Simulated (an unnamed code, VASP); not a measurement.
# AlB5P6: VASP beside the unnamed code

File INCAR:

```
SYSTEM = AlB5P6
ALGO = Normal
EDIFF = 1E-7
EDIFFG = -0.04
ENCUT = 500
GGA = PE
GGA_COMPAT = .False.
IBRION = 2
ISIF = 3
ISMEAR = 0
LASPH = .True.
LCHARG = .False.
LREAL = .False.
LWAVE = .False.
NELM = 120
NELMIN = 4
NSW = 90
PREC = Accurate
SIGMA = 0.1
```

The input KPOINTS:

```
k-points
0
Gamma
  6 6 1
  0 0 0
```

Contents of POSCAR:

```
AlB5P6
1.0
    3.4512634900      0.0000000000      0.0000000000
   -1.7256317500      2.9888818600      0.0000000000
    0.0000000000      0.0000000000     16.9076690600
Al B P
1 5 6
Direct
    0.0000000000      0.0000000000      0.5000000000
    0.0000000000      0.0000000000      0.0000000000
    0.3333333300      0.6666666700      0.8333333300
    0.6666666700      0.3333333300      0.6666666700
    0.3333333300      0.6666666700      0.3333333300
    0.6666666700      0.3333333300      0.1666666700
    0.0000000000      0.0000000000      0.8750000000
    0.3333333300      0.6666666700      0.7083333300
    0.6666666700      0.3333333300      0.5416666700
    0.0000000000      0.0000000000      0.3750000000
    0.3333333300      0.6666666700      0.2083333300
    0.6666666700      0.3333333300      0.0416666700
```

Input for the unnamed code:

```yaml
crystal:
  lattice:
    - [3.45126349, 0.0, 0.0]
    - [-1.72563175, 2.98888186, 0.0]
    - [0.0, 0.0, 16.90766906]
  atoms:
    - { symbol: Al, position: [0.0, 0.0, 0.5] }
    - { symbol: B, position: [0.0, 0.0, 0.0] }
    - { symbol: B, position: [0.33333333, 0.66666667, 0.83333333] }
    - { symbol: B, position: [0.66666667, 0.33333333, 0.66666667] }
    - { symbol: B, position: [0.33333333, 0.66666667, 0.33333333] }
    - { symbol: B, position: [0.66666667, 0.33333333, 0.16666667] }
    - { symbol: P, position: [0.0, 0.0, 0.875] }
    - { symbol: P, position: [0.33333333, 0.66666667, 0.70833333] }
    - { symbol: P, position: [0.66666667, 0.33333333, 0.54166667] }
    - { symbol: P, position: [0.0, 0.0, 0.375] }
    - { symbol: P, position: [0.33333333, 0.66666667, 0.20833333] }
    - { symbol: P, position: [0.66666667, 0.33333333, 0.04166667] }
basis:
  ecutwfc: 420
kpoints:
  mp_grid: { grid: [6, 6, 1] }
hamiltonian:
  xc: pbe
scf:
  occupations: { method: gaussian, width: 0.1 }
  lower_state_search: "off"
output:
  forces: true
  stress: true
  eigenvalues: true
relax:
  adjacent_minimum: "off"
  f_tol: 0.04
  max_steps: 70
  cell: { stress_tol: 0.4 }
```

Alike in both runs: task relaxation of cell and atoms; functional PBE; k mesh 6 × 6 × 1; occupations gaussian, width 0.1 eV; no spin polarisation.

```csv
,VASP,unnamed code
version,VASP 6.6.1,unnamed code
potentials or method,"VASP PAW PBE potentials, release 64 (Al, B, P)","scalar-relativistic, plane waves, PAW"
plane-wave cutoff (eV),500,420
valence electrons in the cell,48,48
```

The unnamed code gave:

```
gap on the k mesh at the Fermi level, each at its own relaxed structure (eV)  : none
relaxed volume (Å³/atom)                                                      : 13.03
relaxed length of the cell vector where the two differ most in proportion (Å) : 16.623
```

Q: What did VASP give for the same quantities?

A: gap on the k mesh at the Fermi level, each at its own relaxed structure (eV): none; relaxed volume (Å³/atom): 13.01; relaxed length of the cell vector where the two differ most in proportion (Å): 16.612.

A gap of «none» marks a metal or a gap that the smearing closes.

The k mesh is coarse, so the values compare programs but aren't converged.

Cost of the runs:

- unnamed code: 32 s of wall time on 1 thread of an Arm Neoverse V2, started by `dft run input.yaml --threads 1 --pin off --max-ram 2560MiB --backend cpu --events-out ev --progress --plain --runs-dir out`.

Each time is that of a single run on a shared host, so it is rough. The unnamed code's time covers its whole relaxation, of 7 steps. The unnamed code was a development build.
